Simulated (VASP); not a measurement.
TaSi3:

```
Ta Si
1.0
     5.15104    0.00000    0.00000
     0.00000    5.15104    0.00000
     0.00000    0.00000    5.15104
Ta Si
2 6
Direct
  0.50000 0.50000 0.50000
  0.00000 0.00000 0.00000
  0.50000 0.25000 0.00000
  0.50000 0.75000 0.00000
  0.25000 0.00000 0.50000
  0.75000 0.00000 0.50000
  0.00000 0.50000 0.25000
  0.00000 0.50000 0.75000
```

* Program: VASP 6.6.1
* Task: relaxation of cell and atoms
* Functional: PBE
* Potentials or basis: VASP PAW PBE potentials, release 64 (Ta_pv, Si)
* Cutoff: 500 eV
* k mesh: 4 × 4 × 4
* Occupations: gaussian, width 0.1 eV
* Spin: no spin polarisation

At the start: pressure -14.3 GPa; volume 17.08 Å³/atom.

**Question.** How do energy, volume and symmetry change on relaxing?

**Answer.** Over 3 steps the energy falls by 103.9 meV/atom and the volume is 15.04 Å³/atom (-12.0 %); space group Pm-3n (No. 223, to 0.05 Å).

Step by step:
| step | energy change (eV) | largest force (eV/Å) | pressure (GPa) | volume (Å³) |
| --- | --- | --- | --- | --- |
| 1 | 0.0000 | 0.0000 | -14.29 | 136.67 |
| 2 | -0.2450 | 0.0000 | 18.00 | 108.70 |
| 3 | -0.8309 | 0.0000 | -0.23 | 120.28 |

Final structure:
```
Ta Si
1.0
     4.93627    0.00000    0.00000
     0.00000    4.93627    0.00000
     0.00000    0.00000    4.93627
Ta Si
2 6
Direct
  0.50000 0.50000 0.50000
  0.00000 0.00000 0.00000
  0.50000 0.25000 0.00000
  0.50000 0.75000 0.00000
  0.25000 0.00000 0.50000
  0.75000 0.00000 0.50000
  0.00000 0.50000 0.25000
  0.00000 0.50000 0.75000
```

Time and hardware: the PBE cell relaxation behind this (8 atoms in its input) needed 2.1 min of wall time on one MPI rank of Intel Xeon 6975P-C. Command: `mpirun -np 1 vasp_std > vasp.out`. The host was shared with other jobs.
